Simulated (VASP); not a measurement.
AcSb, 2 atoms in the cell. It takes space group Fm-3m (No. 225, cubic). The conventional cell has a = 6.698 Å, b = 6.698 Å, c = 6.698 Å, α = 90.00°, β = 90.00°, γ = 90.00°. Within 4.4 Å of Ac (site symmetry m-3m) lie 6 Sb at 3.35 Å. Within 4.4 Å of Sb (site symmetry m-3m) lie 6 Ac at 3.35 Å. 

* Program: VASP 6.6.1
* Task: single point
* Functional: PBEsol
* Potentials or basis: VASP PAW PBE potentials, release 64 (Ac, Sb)
* Cutoff: 520 eV
* k mesh: 8 × 8 × 8
* Occupations: gaussian, width 0.05 eV
* Spin: no spin polarisation
* Dipole correction: no
* Further INCAR settings: ALGO = Normal; EDIFF = 1e-06; NBANDS = 15

Potentials or basis: VASP PAW PBE potentials, release 64 (Ac, Sb).

The run is started by

```console
$ cat potpaw_PBE.64/Ac/POTCAR potpaw_PBE.64/Sb/POTCAR > POTCAR
$ mpirun -np 1 vasp_std > vasp.out
```

Hardware: 1 thread of Intel(R) Xeon(R) Platinum 8375C CPU @ 2.90GHz (Ice Lake) (shared host).

How long does it take, and how much memory?

Run time: 27 s on 1 thread of Intel(R) Xeon(R) Platinum 8375C CPU @ 2.90GHz (Ice Lake), on a shared host, peak memory 0.23 GiB. Counts: scf iterations 13, k points 29.
